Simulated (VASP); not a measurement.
# PbO (P4/nmm) in VASP: single point with PBEsol

Aim: the single point of PbO with PBEsol.

All numbers are computed with VASP 6.6.1; they aren't measurements. Logs are shortened: lines on timing, memory, paths and dates and some standing lists are left out, and cuts for length are marked.

**1. The cell of the first run**

It takes space group P4/nmm (No. 129, tetragonal). Conventional cell: a = 3.988 Å, b = 3.988 Å, c = 5.085 Å, α = 90.00°, β = 90.00°, γ = 90.00°. Pb (site symmetry 4mm) has 4 O at 2.32 Å within 3.1 Å. O (site symmetry -4m2) has 4 Pb at 2.32 Å and 4 O at 2.82 Å within 3.1 Å.

**2. Single point, PBEsol**

INCAR

```
ALGO = Normal
EDIFF = 1E-6
ENCUT = 600
GGA = PS
GGA_COMPAT = False
ISIF = 2
ISMEAR = 0
LASPH = True
LCHARG = False
LREAL = False
LWAVE = False
NBANDS = 28
NELM = 120
PREC = Accurate
SIGMA = 0.02
```

KPOINTS

```
k-points
0
Gamma
  4 4 2
```

POSCAR

```
PbO
1.0
    3.9881544320      0.0000000000      0.0000000000
    0.0000000000      3.9881544320      0.0000000000
    0.0000000000      0.0000000000      5.0850252434
Pb O
2 2
Direct
    0.0000000000      0.5000000000      0.2329192845
    0.5000000000      0.0000000000      0.7670807155
    0.0000000000      0.0000000000      0.0000000000
    0.5000000000      0.5000000000      0.0000000000
```

Potentials or basis: VASP PAW PBE potentials, release 64 (Pb_d, O).

Launch:

```sh
> cat potpaw_PBE.64/Pb_d/POTCAR potpaw_PBE.64/O/POTCAR > POTCAR
> mpirun -np 1 vasp_std > vasp.out
```

OUTCAR:

```text
EDIFF = 1E-6
   ENCUT = 600
   GGA = PS
   ISIF = 2
   ISMEAR = 0
   LASPH = True
   LREAL = False
   NELM = 120
   PREC = Accurate

 ion  position               nearest neighbor table
   1  0.000  0.500  0.233-   3 2.32   4 2.32   3 2.32   4 2.32   2 3.68   2 3.68   2 3.68   2 3.68
                             2 3.92   2 3.92   2 3.92   2 3.92
   2  0.500  0.000  0.767-   3 2.32   4 2.32   4 2.32   3 2.32   1 3.68   1 3.68   1 3.68   1 3.68
                             1 3.92   1 3.92   1 3.92   1 3.92
   3  0.000  0.000  0.000-   1 2.32   2 2.32   1 2.32   2 2.32
   4  0.500  0.500  0.000-   1 2.32   2 2.32   2 2.32   1 2.32

  LATTYP: Found a simple tetragonal cell.
 ALAT       =     3.9881544320
 C/A-ratio  =     1.2750321810

  Lattice vectors:

 A1 = (   3.9881544320,   0.0000000000,   0.0000000000)
 A2 = (   0.0000000000,   3.9881544320,   0.0000000000)
 A3 = (   0.0000000000,   0.0000000000,   5.0850252434)

Analysis of symmetry for initial positions (statically):
=====================================================================
 Subroutine PRICEL returns:
 Original cell was already a primitive cell.

 Routine SETGRP: Setting up the symmetry group for a
 simple tetragonal supercell.

 Subroutine GETGRP returns: Found 16 space group operations
 (whereof  8 operations were pure point group operations)
 out of a pool of 16 trial point group operations.

The static configuration has the point symmetry D_2d.
 The point group associated with its full space group is D_4h.

Analysis of symmetry for dynamics (positions and initial velocities):
=====================================================================
 Subroutine PRICEL returns:
 Original cell was already a primitive cell.

 Routine SETGRP: Setting up the symmetry group for a
 simple tetragonal supercell.

 Subroutine GETGRP returns: Found 16 space group operations
 (whereof  8 operations were pure point group operations)
 out of a pool of 16 trial point group operations.

The dynamic configuration has the point symmetry D_2d.
 The point group associated with its full space group is D_4h.

 Subroutine INISYM returns: Found 16 space group operations
 (whereof  8 operations are pure point group operations),
 and found     1 'primitive' translations

----------------------------------------------------------------------------------------

                                     Primitive cell

  volume of cell :      80.8792

  direct lattice vectors                    reciprocal lattice vectors
     3.988154432  0.000000000  0.000000000     0.250742547  0.000000000  0.000000000
     0.000000000  3.988154432  0.000000000     0.000000000  0.250742547  0.000000000
     0.000000000  0.000000000  5.085025243     0.000000000  0.000000000  0.196655858

  length of vectors
     3.988154432  3.988154432  5.085025243     0.250742547  0.250742547  0.196655858

  position of ions in fractional coordinates (direct lattice)
     0.000000000  0.500000000  0.232919284
     0.500000000  0.000000000  0.767080716
     0.000000000  0.000000000  0.000000000
     0.500000000  0.500000000  0.000000000

  ion indices of the primitive-cell ions
   primitive index   ion index
                 1           1
                 2           2
                 3           3
                 4           4

----------------------------------------------------------------------------------------

 KPOINTS: k-points

Automatic generation of k-mesh.
 Grid dimensions read from file:
 generate k-points for:    4    4    2

 Generating k-lattice:

  Cartesian coordinates                     Fractional coordinates (reciprocal lattice)
     0.062685637  0.000000000  0.000000000     0.250000000  0.000000000  0.000000000
     0.000000000  0.062685637  0.000000000     0.000000000  0.250000000  0.000000000
     0.000000000  0.000000000  0.098327929     0.000000000  0.000000000  0.500000000

  Length of vectors
     0.062685637  0.062685637  0.098327929

  Shift w.r.t. Gamma in fractional coordinates (k-lattice)
     0.000000000  0.000000000  0.000000000

 Subroutine IBZKPT returns following result:
 ===========================================

 Found     12 irreducible k-points:

 Following reciprocal coordinates:
            Coordinates               Weight
  0.000000  0.000000  0.000000      1.000000
  0.250000  0.000000  0.000000      4.000000
  0.500000  0.000000  0.000000      2.000000
  0.250000  0.250000  0.000000      4.000000
  0.500000  0.250000  0.000000      4.000000
  0.500000  0.500000  0.000000      1.000000
  0.000000  0.000000  0.500000      1.000000
  0.250000  0.000000  0.500000      4.000000
  0.500000  0.000000  0.500000      2.000000
  0.250000  0.250000  0.500000      4.000000
  0.500000  0.250000  0.500000      4.000000
  0.500000  0.500000  0.500000      1.000000
   k-points           NKPTS =     12   k-points in BZ     NKDIM =     12   number of bands    NBANDS=     28
   number of dos      NEDOS =    301   number of ions     NIONS =      4
   total plane-waves  NPLWV =  43008
   dimension x,y,z NGX =    32 NGY =   32 NGZ =   42
   dimension x,y,z NGXF=    64 NGYF=   64 NGZF=   84
   ions per type =               2   2
   NGX,Y,Z   is equivalent  to a cutoff of  13.34, 13.34, 13.73 a.u.
   NGXF,Y,Z  is equivalent  to a cutoff of  26.68, 26.68, 27.46 a.u.
 SYSTEM =  unknown system
   PREC   = accura    normal or accurate (medium, high low for compatibility)
   ISTART =      0    job   : 0-new  1-cont  2-samecut
   ICHARG =      2    charge: 1-file 2-atom 10-const
   ISPIN  =      1    spin polarized calculation?
   LNONCOLLINEAR =      F non collinear calculations
   LSORBIT =      F    spin-orbit coupling
   LASPH  =      T    aspherical Exc in radial PAW
   ENCUT  =  600.0 eV  44.10 Ry    6.64 a.u.   7.97  7.97 10.16*2*pi/ulx,y,z
   NELM   =    120;   NELMIN=  2; NELMDL= -5     # of ELM steps
   EDIFF  = 0.1E-05   stopping-criterion for ELM
   LREAL  =      F    real-space projection
   EDIFFG = 0.1E-04   stopping-criterion for IOM
   NSW    =      0    number of steps for IOM
   IBRION =     -1    ionic relax: 0-MD 1-quasi-New 2-CG
   NFREE  =      0    steps in history (QN), initial steepest desc. (CG)
   ISIF   =      2    stress and relaxation
   ISYM   =      2    0-nonsym 1-usesym 2-fastsym
   POTIM  = 0.5000    time-step for ionic-motion
   TEBEG  =    0.0;   TEEND  =   0.0 temperature during run
   PSTRESS=    0.0 pullay stress
   NELECT =      40.0000    total number of electrons
   NUPDOWN=      -1.0000    fix difference up-down
   EMIN   =  10.00;   EMAX   =-10.00  energy-range for DOS
   EFERMI =   0.00;   METHOD = LEGACY
   ISMEAR =     0;   SIGMA  =   0.02  broadening in eV -4-tet -1-fermi 0-gaus
   EFERMI_NEDOS =   21; number of points for ismear=-14 and -15
   IALGO  =     38    algorithm
   IMIX   =      4    mixing-type and parameters
     AMIX     =   0.40;   BMIX     =  1.00
     AMIX_MAG =   1.60;   BMIX_MAG =  1.00
  volume/ion in A,a.u.               =      20.22       136.45
  Fermi-wavevector in a.u.,A,eV,Ry     =   1.294640  2.446516 22.804639  1.676094
  Thomas-Fermi vector in A             =   2.426210
   LORBIT       =      0    0 simple, 1 ext, 2 COOP (PROOUT), +10 PAW based schemes
   GGA     = PS    functional components
   LHFCALC =     F    Hartree Fock is set to
   AEXX    =    0.0000 exact exchange contribution
   IVDW    =     0    specifies the selected vdW correction
   LEPSILON=     F    determine dielectric tensor
   LRPA    =     F    only Hartree local field effects (RPA)
 non-spin polarized calculation
 Gauss-broadening in eV      SIGMA  =   0.02
  energy-cutoff  :      600.00
  volume of cell :       80.88
 maximum number of plane-waves:      2728
 NGX is ok and might be reduce to    32

 number of electron      39.9999995 magnetization

 Free energy of the ion-electron system (eV)
  ---------------------------------------------------
  ext. energy  EPLUGINS =         0.00000000
  ---------------------------------------------------
  free energy    TOTEN  =       -22.87246614 eV

  energy without entropy =      -22.87246614  energy(sigma->0) =      -22.87246614

 E-fermi :   4.9043     XC(G=0):  -9.9707

 val. band max:        4.7858482550   @ k =   0.0000   0.0000   0.0000
 cond. band min:       6.0403677847   @ k =   0.5000   0.5000   0.0000
 fundamental gap:      1.2545195297
 Fermi energy:         4.9042930468

 k-point     1 :       0.0000    0.0000    0.0000
  band No.  band energies     occupation
      1     -13.5027      2.00000
      2     -12.9587      2.00000
      3     -11.1315      2.00000
      4     -11.1315      2.00000
      5     -11.0667      2.00000
      6     -11.0539      2.00000
[... 20 lines left out ...]
     27      12.2753      0.00000
     28      12.8193      0.00000

 k-point     2 :       0.2500    0.0000    0.0000
  band No.  band energies     occupation
      1     -13.3795      2.00000
      2     -13.0048      2.00000
      3     -11.1051      2.00000
      4     -11.0955      2.00000
      5     -11.0229      2.00000
      6     -11.0198      2.00000
[... 20 lines left out ...]
     27      12.7801      0.00000
     28      15.6172      0.00000

 k-point     3 :       0.5000    0.0000    0.0000
  band No.  band energies     occupation
      1     -13.1578      2.00000
      2     -13.1578      2.00000
      3     -11.0470      2.00000
      4     -11.0470      2.00000
      5     -11.0305      2.00000
      6     -11.0305      2.00000
[... 20 lines left out ...]
     27      13.9612      0.00000
     28      13.9612      0.00000

 k-point     4 :       0.2500    0.2500    0.0000
  band No.  band energies     occupation
      1     -13.2909      2.00000
      2     -13.0347      2.00000
      3     -11.0892      2.00000
      4     -11.0432      2.00000
      5     -10.9988      2.00000
      6     -10.9954      2.00000
[... 206 lines left out ...]
     27      15.1416      0.00000
     28      15.7496      0.00000

 k-point    11 :       0.5000    0.2500    0.5000
  band No.  band energies     occupation
      1     -13.1423      2.00000
      2     -13.1423      2.00000
      3     -11.0512      2.00000
      4     -11.0512      2.00000
      5     -10.9894      2.00000
      6     -10.9894      2.00000
[... 20 lines left out ...]
     27      15.4120      0.00000
     28      15.4120      0.00000

 k-point    12 :       0.5000    0.5000    0.5000
  band No.  band energies     occupation
      1     -13.1235      2.00000
      2     -13.1235      2.00000
      3     -10.9989      2.00000
      4     -10.9989      2.00000
      5     -10.9572      2.00000
      6     -10.9572      2.00000
[... 20 lines left out ...]
     27      15.5761      0.00000
     28      15.5761      0.00000

------------------------ aborting loop because EDIFF is reached ----------------------------------------

  FORCE on cell =-STRESS in cart. coord.  units (eV):
  Direction    XX          YY          ZZ          XY          YZ          ZX
  --------------------------------------------------------------------------------------
  -------------------------------------------------------------------------------------
  Total        0.0689776      0.0689776      0.0084342      0.0000000      0.0000000      0.0000000
  in kB        1.3664122      1.3664122      0.1670782      0.0000000      0.0000000      0.0000000
  external PRESSURE =       0.9666342 kB  Pullay stress =       0.0000000 kB

 VOLUME and BASIS-vectors are now :
 -----------------------------------------------------------------------------
  energy-cutoff  :      600.00
  volume of cell :       80.88
      direct lattice vectors                 reciprocal lattice vectors
     3.988154432  0.000000000  0.000000000     0.250742547  0.000000000  0.000000000
     0.000000000  3.988154432  0.000000000     0.000000000  0.250742547  0.000000000
     0.000000000  0.000000000  5.085025243     0.000000000  0.000000000  0.196655858

 POSITION                                       TOTAL-FORCE (eV/Angst)
 -----------------------------------------------------------------------------------
      0.00000      1.99408      1.18440        -0.000000      0.000000      0.019497
      1.99408      0.00000      3.90062         0.000000      0.000000     -0.019497
      0.00000      0.00000      0.00000        -0.000000      0.000000      0.000000
      1.99408      1.99408      0.00000         0.000000      0.000000      0.000000
 -----------------------------------------------------------------------------------
    total drift:                                0.000000     -0.000000     -0.000000

  FREE ENERGIE OF THE ION-ELECTRON SYSTEM (eV)
  ---------------------------------------------------
  free  energy   TOTEN  =       -22.8724661433 eV

  energy  without entropy=      -22.8724661433  energy(sigma->0) =      -22.87246614
```

Wall time 29 s (1 thread of Intel Xeon 8481C, shared host); peak memory 0.2 GiB.

Results:

```yaml
Free_energy: -22.8725 eV
Pressure: 0.1 GPa
Largest_force: 0.019 eV/Å
Band_gap_on_the_k_mesh: 1.25 eV (least direct gap 2.24 eV)
```

Forces in eV/Å, atoms in the order of the input:
```
Pb   0.000  0.000  0.019
Pb   0.000  0.000 -0.019
O    0.000  0.000  0.000
O    0.000  0.000  0.000
```

Levels at points of the mesh, in eV from the valence-band top:
| k point | band 16 | band 17 | band 18 | band 19 | band 20 | band 21 | band 22 | band 23 | band 24 | band 25 |
| --- | --- | --- | --- | --- | --- | --- | --- | --- | --- | --- |
| (0.00, 0.00, 0.00) | -4.27 | -1.67 | -1.65 | -1.65 | 0.00 | 2.24 | 5.24 | 5.69 | 5.69 | 6.48 |
| (0.50, 0.00, 0.00) | -3.19 | -3.00 | -3.00 | -1.61 | -1.61 | 3.31 | 3.31 | 6.40 | 6.40 | 6.69 |
| (0.50, 0.50, 0.00) | -3.42 | -1.63 | -1.63 | -1.01 | -1.01 | 1.25 | 1.25 | 5.20 | 5.20 | 7.70 |
| (0.00, 0.00, 0.50) | -4.13 | -1.71 | -1.67 | -1.67 | -0.91 | 1.84 | 4.06 | 4.06 | 4.24 | 8.58 |
| (0.50, 0.00, 0.50) | -3.65 | -2.97 | -2.97 | -0.97 | -0.97 | 3.01 | 3.01 | 6.34 | 6.34 | 7.21 |
| (0.50, 0.50, 0.50) | -3.84 | -2.18 | -2.18 | -1.02 | -1.02 | 3.48 | 3.48 | 4.58 | 4.58 | 5.67 |

Caveat: the k points lie up to 0.62 Å⁻¹ apart; the PAW data sets were made with another functional, which shifts forces and pressure a little; spin-orbit coupling is left out, which moves the levels of the heavy elements.
